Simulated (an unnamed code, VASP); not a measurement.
One calculation of GaN, two programs

```
Ga N
1.0
     0.00000    2.29304    2.29304
     2.29304    0.00000    2.29304
     2.29304    2.29304    0.00000
Ga N
1 1
Cartesian
  0.0000 0.0000 0.0000
  3.4396 3.4396 3.4396
```

Alike in both runs: task single point; functional r2SCAN; k mesh 10 × 10 × 10; occupations gaussian, width 0.02 eV; no spin polarisation.

```csv
,VASP,unnamed code
version,VASP 6.6.1,unnamed code
potentials or method,"VASP PAW PBE potentials, release 64 (Ga_d, N_h)","scalar-relativistic, plane waves, PAW"
plane-wave cutoff (eV),1460,500
valence electrons in the cell,18,18
```

The unnamed code gave:

```
gap on the k mesh at the Fermi level (eV) : 1.78
least direct gap on the mesh (eV)         : 1.78
pressure (GPa)                            : -10.1
```

Q: What did VASP give for the same quantities?

A: gap on the k mesh at the Fermi level (eV): 1.77; least direct gap on the mesh (eV): 1.77; pressure (GPa): -9.2.

VASP's potentials were made for PBE, not for r2SCAN. The functional is the same, so the differences come from potentials, cutoffs and numerics.

Time and hardware:

|  | VASP | unnamed code |
| --- | --- | --- |
| wall time | not given | 3.7 s |
| run on | 1 core | 1 thread |
| processor | Intel Xeon Platinum 8259CL (Skylake/Cascade Lake) | Arm Neoverse V2 |
| launch command | `mpirun -np 1 vasp_std > vasp.out` | `dft run input.yaml --threads 1 --pin off --max-ram 2560MiB --backend cpu --events-out ev --progress --plain --runs-dir out` |

Each run was timed once on a shared host, so it is rough. A time includes anything else that the run computed. The unnamed code was a development build. These times show the scale of the cost.
